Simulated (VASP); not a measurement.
# SnGeTe2 (P4/mmm) in VASP: notebook, part 2 of 3

VASP 6.6.1. Earlier steps stand in the parts before.

### 3 Relaxation of cell and atoms, PBE

This run uses another cell than the first one, of 23.18 Å³/atom, 0.769 times its volume.

INCAR reads:

```
SYSTEM = SnGeTe2
PREC = Accurate ; ENCUT = 600
EDIFF = 1E-6 ; ISMEAR = -1
SIGMA = 0.02 ; LREAL = .False.
LASPH = .True. ; NELM = 100
ALGO = Normal ; ISIF = 3
LWAVE = .False. ; LCHARG = .False.
GGA = PE ; IBRION = 2
NSW = 80 ; EDIFFG = -0.005
```

KPOINTS reads:

```
Automatic mesh
0
Gamma
  6 6 4
  0 0 0
```

POSCAR reads:

```
SnGeTe2
1.0
    4.0321710608      0.0000000000      0.0000000000
    0.0000000000      4.0321710608      0.0000000000
    0.0000000000      0.0000000000      5.7023510000
Ge Te Sn
1 2 1
Direct
    0.0000000000      0.0000000000      0.0000000000
    0.0000000000      0.0000000000      0.5000000000
    0.5000000000      0.5000000000      0.0000000000
    0.5000000000      0.5000000000      0.5000000000
```

Potentials or basis: VASP PAW PBE potentials, release 64 (Ge_d, Te, Sn_d).

On the command line:

```console
$ cat potpaw_PBE.64/Ge_d/POTCAR potpaw_PBE.64/Te/POTCAR potpaw_PBE.64/Sn_d/POTCAR > POTCAR
$ mpirun -np 1 vasp_std > vasp.out
```

OUTCAR:

```text
SYSTEM = SnGeTe2
   PREC = Accurate
   ENCUT = 600
   EDIFF = 1E-6
   ISMEAR = -1
   LREAL = .False.
   LASPH = .True.
   NELM = 100
   ISIF = 3
   GGA = PE
   IBRION = 2
   NSW = 80
   EDIFFG = -0.005

 ion  position               nearest neighbor table
   1  0.000  0.000  0.000-   3 2.85   3 2.85   3 2.85   3 2.85   2 2.85   2 2.85
   2  0.000  0.000  0.500-   4 2.85   4 2.85   4 2.85   4 2.85   1 2.85   1 2.85
   3  0.500  0.500  0.000-   1 2.85   1 2.85   1 2.85   1 2.85   4 2.85   4 2.85
   4  0.500  0.500  0.500-   2 2.85   2 2.85   2 2.85   2 2.85   3 2.85   3 2.85

  LATTYP: Found a simple tetragonal cell.
 ALAT       =     4.0321710608
 C/A-ratio  =     1.4142135624

  Lattice vectors:

 A1 = (   4.0321710608,   0.0000000000,   0.0000000000)
 A2 = (   0.0000000000,   4.0321710608,   0.0000000000)
 A3 = (   0.0000000000,   0.0000000000,   5.7023510000)

Analysis of symmetry for initial positions (statically):
=====================================================================
 Subroutine PRICEL returns:
 Original cell was already a primitive cell.

 Routine SETGRP: Setting up the symmetry group for a
 simple tetragonal supercell.

 Subroutine GETGRP returns: Found 16 space group operations
 (whereof 16 operations were pure point group operations)
 out of a pool of 16 trial point group operations.

The static configuration has the point symmetry D_4h.

Analysis of symmetry for dynamics (positions and initial velocities):
=====================================================================
 Subroutine PRICEL returns:
 Original cell was already a primitive cell.

 Routine SETGRP: Setting up the symmetry group for a
 simple tetragonal supercell.

 Subroutine GETGRP returns: Found 16 space group operations
 (whereof 16 operations were pure point group operations)
 out of a pool of 16 trial point group operations.

The dynamic configuration has the point symmetry D_4h.

 Subroutine INISYM returns: Found 16 space group operations
 (whereof 16 operations are pure point group operations),
 and found     1 'primitive' translations

----------------------------------------------------------------------------------------

                                     Primitive cell

  volume of cell :      92.7111

  direct lattice vectors                    reciprocal lattice vectors
     4.032171061  0.000000000  0.000000000     0.248005351  0.000000000  0.000000000
     0.000000000  4.032171061  0.000000000     0.000000000  0.248005351  0.000000000
     0.000000000  0.000000000  5.702351000     0.000000000  0.000000000  0.175366266

  length of vectors
     4.032171061  4.032171061  5.702351000     0.248005351  0.248005351  0.175366266

  position of ions in fractional coordinates (direct lattice)
     0.000000000  0.000000000  0.000000000
     0.000000000  0.000000000  0.500000000
     0.500000000  0.500000000  0.000000000
     0.500000000  0.500000000  0.500000000

  ion indices of the primitive-cell ions
   primitive index   ion index
                 1           1
                 2           2
                 3           3
                 4           4

----------------------------------------------------------------------------------------

 KPOINTS: Automatic mesh

Automatic generation of k-mesh.
 Grid dimensions read from file:
 generate k-points for:    6    6    4

 Generating k-lattice:

  Cartesian coordinates                     Fractional coordinates (reciprocal lattice)
     0.041334225  0.000000000  0.000000000     0.166666667  0.000000000  0.000000000
     0.000000000  0.041334225  0.000000000     0.000000000  0.166666667  0.000000000
     0.000000000  0.000000000  0.043841566     0.000000000  0.000000000  0.250000000

  Length of vectors
     0.041334225  0.041334225  0.043841566

  Shift w.r.t. Gamma in fractional coordinates (k-lattice)
     0.000000000  0.000000000  0.000000000

 Subroutine IBZKPT returns following result:
 ===========================================

 Found     30 irreducible k-points:

 Following reciprocal coordinates:
            Coordinates               Weight
  0.000000  0.000000  0.000000      1.000000
  0.166667  0.000000  0.000000      4.000000
  0.333333  0.000000  0.000000      4.000000
  0.500000  0.000000  0.000000      2.000000
  0.166667  0.166667  0.000000      4.000000
  0.333333  0.166667  0.000000      8.000000
[... 16 lines left out ...]
  0.333333  0.000000  0.500000      4.000000
  0.500000  0.000000  0.500000      2.000000
 [... further k-points ...]
   k-points           NKPTS =     30   k-points in BZ     NKDIM =     30   number of bands    NBANDS=     24
   number of dos      NEDOS =    301   number of ions     NIONS =      4
   total plane-waves  NPLWV =  49152
   dimension x,y,z NGX =    32 NGY =   32 NGZ =   48
   dimension x,y,z NGXF=    64 NGYF=   64 NGZF=   96
   ions per type =               1   2   1
   NGX,Y,Z   is equivalent  to a cutoff of  13.19, 13.19, 13.99 a.u.
   NGXF,Y,Z  is equivalent  to a cutoff of  26.39, 26.39, 27.99 a.u.
 SYSTEM =  SnGeTe2
   PREC   = accura    normal or accurate (medium, high low for compatibility)
   ISTART =      0    job   : 0-new  1-cont  2-samecut
   ICHARG =      2    charge: 1-file 2-atom 10-const
   ISPIN  =      1    spin polarized calculation?
   LNONCOLLINEAR =      F non collinear calculations
   LSORBIT =      F    spin-orbit coupling
   LASPH  =      T    aspherical Exc in radial PAW
   ENCUT  =  600.0 eV  44.10 Ry    6.64 a.u.   8.05  8.05 11.39*2*pi/ulx,y,z
   NELM   =    100;   NELMIN=  2; NELMDL= -5     # of ELM steps
   EDIFF  = 0.1E-05   stopping-criterion for ELM
   LREAL  =      F    real-space projection
   EDIFFG = -.5E-02   stopping-criterion for IOM
   NSW    =     80    number of steps for IOM
   IBRION =      2    ionic relax: 0-MD 1-quasi-New 2-CG
   NFREE  =      1    steps in history (QN), initial steepest desc. (CG)
   ISIF   =      3    stress and relaxation
   ISYM   =      2    0-nonsym 1-usesym 2-fastsym
   POTIM  = 0.5000    time-step for ionic-motion
   TEBEG  =    0.0;   TEEND  =   0.0 temperature during run
   PSTRESS=    0.0 pullay stress
   NELECT =      40.0000    total number of electrons
   NUPDOWN=      -1.0000    fix difference up-down
   EMIN   =  10.00;   EMAX   =-10.00  energy-range for DOS
   EFERMI =   0.00;   METHOD = LEGACY
   ISMEAR =    -1;   SIGMA  =   0.02  broadening in eV -4-tet -1-fermi 0-gaus
   EFERMI_NEDOS =   21; number of points for ismear=-14 and -15
   IALGO  =     38    algorithm
   IMIX   =      4    mixing-type and parameters
     AMIX     =   0.40;   BMIX     =  1.00
     AMIX_MAG =   1.60;   BMIX_MAG =  1.00
  volume/ion in A,a.u.               =      23.18       156.41
  Fermi-wavevector in a.u.,A,eV,Ry     =   1.237041  2.337669 20.820605  1.530271
  Thomas-Fermi vector in A             =   2.371625
   LORBIT       =      0    0 simple, 1 ext, 2 COOP (PROOUT), +10 PAW based schemes
   GGA     = PE    functional components
   LHFCALC =     F    Hartree Fock is set to
   AEXX    =    0.0000 exact exchange contribution
   IVDW    =     0    specifies the selected vdW correction
   LEPSILON=     F    determine dielectric tensor
   LRPA    =     F    only Hartree local field effects (RPA)
 conjugate gradient relaxation of ions
 non-spin polarized calculation
  energy-cutoff  :      600.00
  volume of cell :       92.71
 maximum number of plane-waves:      3144
   NGX = 17   NGY = 17   NGZ = 23

--------------------------------------- Ionic step        1  -------------------------------------------

 number of electron      39.9999994 magnetization

 Free energy of the ion-electron system (eV)
  ---------------------------------------------------
  ext. energy  EPLUGINS =         0.00000000
  ---------------------------------------------------
  free energy    TOTEN  =       -13.82510678 eV

  energy without entropy =      -13.82244391  energy(sigma->0) =      -13.82377535

 E-fermi :   9.6313     XC(G=0): -10.7088

 val. band max:        9.6156021875   @ k =   0.3333   0.0000   0.2500
 cond. band min:       9.7603925063   @ k =   0.5000   0.0000   0.5000
 fundamental gap:      0.1447903188
 Fermi energy:         9.6313257106

 k-point     1 :       0.0000    0.0000    0.0000
  band No.  band energies     occupation
      1     -15.4505      2.00000
      2     -15.4429      2.00000
      3     -15.4419      2.00000
      4     -15.4268      2.00000
      5     -15.4268      2.00000
      6     -12.5109      2.00000
[... 1521 lines left out ...]
  energy  without entropy=      -15.2475985941  energy(sigma->0) =      -15.24804831

--------------------------------------- Ionic step        7  -------------------------------------------

 number of electron      40.0000005 magnetization

 Free energy of the ion-electron system (eV)
  ---------------------------------------------------
  ext. energy  EPLUGINS =         0.00000000
  ---------------------------------------------------
  free energy    TOTEN  =       -15.24849867 eV

  energy without entropy =      -15.24759518  energy(sigma->0) =      -15.24804693

 E-fermi :   6.2455     XC(G=0):  -9.4915

 val. band max:        6.2326396223   @ k =   0.5000   0.0000   0.5000
 cond. band min:       6.2747730195   @ k =   0.5000   0.0000   0.5000
 fundamental gap:      0.0421333973
 Fermi energy:         6.2455088906

 k-point     1 :       0.0000    0.0000    0.0000
  band No.  band energies     occupation
      1     -19.0750      2.00000
      2     -19.0738      2.00000
      3     -19.0702      2.00000
      4     -19.0679      2.00000
      5     -19.0679      2.00000
      6     -15.5831      2.00000
[... 670 lines left out ...]
  FREE ENERGIE OF THE ION-ELECTRON SYSTEM (eV)
  ---------------------------------------------------
  free  energy   TOTEN  =       -15.2484986738 eV

  energy  without entropy=      -15.2475951795  energy(sigma->0) =      -15.24804693

 reached required accuracy - stopping structural energy minimisation
```

OSZICAR:

```text
N       E                     dE             d eps       ncg     rms          rms(c)
DAV:   1     0.339681215290E+03    0.33968E+03   -0.21291E+04  1584   0.313E+03
DAV:   2     0.361053902464E+02   -0.30358E+03   -0.30030E+03  1488   0.691E+02
DAV:   3    -0.118125849351E+02   -0.47918E+02   -0.47470E+02  1792   0.184E+02
DAV:   4    -0.137987106684E+02   -0.19861E+01   -0.19788E+01  1672   0.411E+01
[... 57 lines left out ...]
       N       E                     dE             d eps       ncg     rms          rms(c)
DAV:   1    -0.152485097536E+02   -0.10855E-04   -0.23885E-04  1696   0.189E-01    0.189E-02
DAV:   2    -0.152485011403E+02    0.86133E-05   -0.16603E-05  1688   0.561E-02    0.966E-03
DAV:   3    -0.152484984773E+02    0.26631E-05   -0.63215E-06  1536   0.300E-02    0.218E-03
DAV:   4    -0.152484986738E+02   -0.19657E-06   -0.46275E-07   736   0.647E-03
   7 F= -.15248499E+02 E0= -.15248047E+02  d E =-.267953E-03
```

CONTCAR:

```text
SnGeTe2
   1.00000000000000
     4.3960634366421907    0.0000000000000000    0.0000000000000000
     0.0000000000000000    4.3960634366421907   -0.0000000000000000
     0.0000000000000000    0.0000000000000000    6.2330082125689232
  Ge              Te              Sn
     1     2     1
Direct
     0.0000000000000000    0.0000000000000000    0.0000000000000000
     0.0000000000000000    0.0000000000000000    0.5000000000000000
     0.5000000000000000    0.5000000000000000    0.0000000000000000
     0.5000000000000000    0.5000000000000000    0.5000000000000000

  0.00000000E+00  0.00000000E+00  0.00000000E+00
  0.00000000E+00  0.00000000E+00  0.00000000E+00
  0.00000000E+00  0.00000000E+00  0.00000000E+00
  0.00000000E+00  0.00000000E+00  0.00000000E+00
```

Wall time 4.6 min (1 thread of Intel Xeon Platinum 8488C (Sapphire Rapids), shared host); peak memory 0.28 GiB.

Results:

```yaml
Free_energy: -15.2485 eV
Relaxed_volume: 30.11 Å³/atom
Relaxed_cell: a = 4.396 Å, b = 4.396 Å, c = 6.233 Å, α = 90.00°, β = 90.00°, γ = 90.00°
Space_group_after_relaxing_to_0.05_Å: P4/mmm (No. 123)
Energy_gained_by_relaxing: 355.8 meV/atom
Ionic_steps: 7
Pressure_after_relaxing: 0.0 GPa
Band_gap_on_the_k_mesh: 0.04 eV, direct
```

The path:
```
step  energy change (eV)  largest force (eV/Å)  pressure (GPa)  volume (Å³)
   1              0.0000                0.0000           20.61        92.71
   2             -1.1216                0.0000           -4.64       138.76
   3             -1.4232                0.0000            0.09       120.21
   4             -1.4231                0.0000           -0.12       120.81
   5             -1.4234                0.0000            0.03       120.44
   6             -1.4234                0.0000           -0.03       120.47
   7             -1.4234                0.0000            0.02       120.46
```

Final structure:
```xyz
4
Lattice="4.3961 0.0000 0.0000 0.0000 4.3961 0.0000 0.0000 0.0000 6.2330" Properties=species:S:1:pos:R:3 pbc="T T T"
Ge    0.0000    0.0000    0.0000
Te    0.0000    0.0000    3.1165
Te    2.1980    2.1980    0.0000
Sn    2.1980    2.1980    3.1165
```

Levels at points of the mesh, in eV from the valence-band top:
```tsv
k point	band 17	band 18	band 19	band 20	band 21	band 22	band 23	band 24
(0.00, 0.00, 0.00)	-3.61	-1.98	-1.98	-1.94	2.40	3.11	3.15	3.15
(0.50, 0.00, 0.00)	-1.87	-1.76	-1.31	-0.84	0.56	1.12	1.18	1.23
(0.50, 0.50, 0.00)	-3.63	-3.63	-3.63	-3.56	2.40	2.40	4.29	4.69
(0.00, 0.00, 0.50)	-2.85	-2.85	-2.24	-1.90	1.83	2.24	3.16	3.34
(0.50, 0.00, 0.50)	-1.56	-1.53	-0.71	0.00	0.04	0.05	0.35	0.45
(0.50, 0.50, 0.50)	-4.61	-4.61	-0.99	-0.54	0.47	1.07	4.88	4.88
```

Caveat: the volume moved by over 15 % at a fixed basis, so the end points are rough; spin-orbit coupling is left out, which moves the levels of the heavy elements. A k mesh can miss the band edges.

(Part 2 of 3 ends here.)
